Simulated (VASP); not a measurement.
CaO, 2 atoms in the cell. The typed cell holds 2 atoms: a = 3.282 Å, b = 3.282 Å, c = 3.282 Å, α = 60.00°, β = 60.00°, γ = 60.00°. 

| Quantity | Value |
| --- | --- |
| Program | VASP 6.6.1 |
| Task | single point |
| Functional | HF |
| Potentials or basis | VASP PAW PBE potentials, release 64 (Ca_sv, O) |
| Cutoff | 520 eV |
| k mesh | 3 × 3 × 3 |
| Occupations | gaussian, width 0.01 eV |
| Spin | no spin polarisation |
| Dipole correction | no |
| Grid for exact exchange (PRECFOCK) | Normal |
| Further INCAR settings | ALGO = Normal; EDIFF = 1e-06; NBANDS = 15 |
| Share of exact exchange | 1 |

Potentials or basis: VASP PAW PBE potentials, release 64 (Ca_sv, O).

Launch:

```sh
$ cat potpaw_PBE.64/Ca_sv/POTCAR potpaw_PBE.64/O/POTCAR > POTCAR
$ cp INCAR.step1 INCAR
$ mpirun -np 1 vasp_std > vasp.out
$ cp INCAR.step2 INCAR
$ mpirun -np 1 vasp_std > vasp.out
```

Hardware: 1 thread of Intel(R) Xeon(R) Platinum 8559C (Emerald Rapids), with other jobs on the host.

Question: How long does it take, and how much memory?

Answer: Wall time 2.7 min on 1 thread of Intel(R) Xeon(R) Platinum 8559C (Emerald Rapids) (shared host), peak memory 0.15 GiB. Counts: k points 14.
